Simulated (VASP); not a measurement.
**Hf: single point with PBEsol+D3(BJ)**

System: Hf, a slab with vacuum.

```xyz
3
Lattice="3.1258 0.0000 0.0000 -1.5629 2.7070 0.0000 0.0000 0.0000 25.1903" Properties=species:S:1:pos:R:3 pbc="T T T"
Hf    1.5629    0.9023    7.0000
Hf    0.0000    1.8047    9.3830
Hf    1.5629    0.9023   11.8761
```

```yaml
Program: VASP 6.6.1
Task: single point
Functional: PBEsol
Dispersion: D3(BJ)
Potentials_or_basis: VASP PAW PBE potentials, release 64 (Hf_pv)
Cutoff: 400 eV
k_mesh: 12 × 12 × 1
Occupations: methfessel-paxton, width 0.1 eV
Spin: no spin polarisation
Dipole_correction: yes
Further_INCAR_settings: ALGO = Normal; EDIFF = 1e-06; NBANDS = 22; NELMDL = -8
```

```
Largest force              : 0.388 eV/Å
Band gap on the k mesh     : zero (bands 15 and 16 overlap by 1.20 eV)
Dispersion energy per atom : -0.326 eV
```

Forces on the atoms (eV/Å):
```
Hf   0.000  0.000 -0.033
Hf   0.000  0.000  0.388
Hf   0.000  0.000 -0.355
```

Levels at points of the mesh, in eV from the Fermi level:
```tsv
k point	band 11	band 12	band 13	band 14	band 15	band 16	band 17	band 18	band 19	band 20
(0.00, 0.00, 0.00)	-5.32	-4.04	-0.13	-0.03	0.82	1.24	1.24	1.31	1.31	1.40
(0.50, 0.00, 0.00)	-3.11	-2.73	-1.53	-1.15	0.05	0.92	1.46	1.61	1.74	3.10
```

Run time: 3.1 min on 1 thread of Intel(R) Xeon(R) Processor (Emerald Rapids) (shared host), peak memory 0.27 GiB.

Caveat: the PAW data sets were made with another functional, which shifts forces and pressure a little; spin-orbit coupling is left out, which moves the levels of the heavy elements.
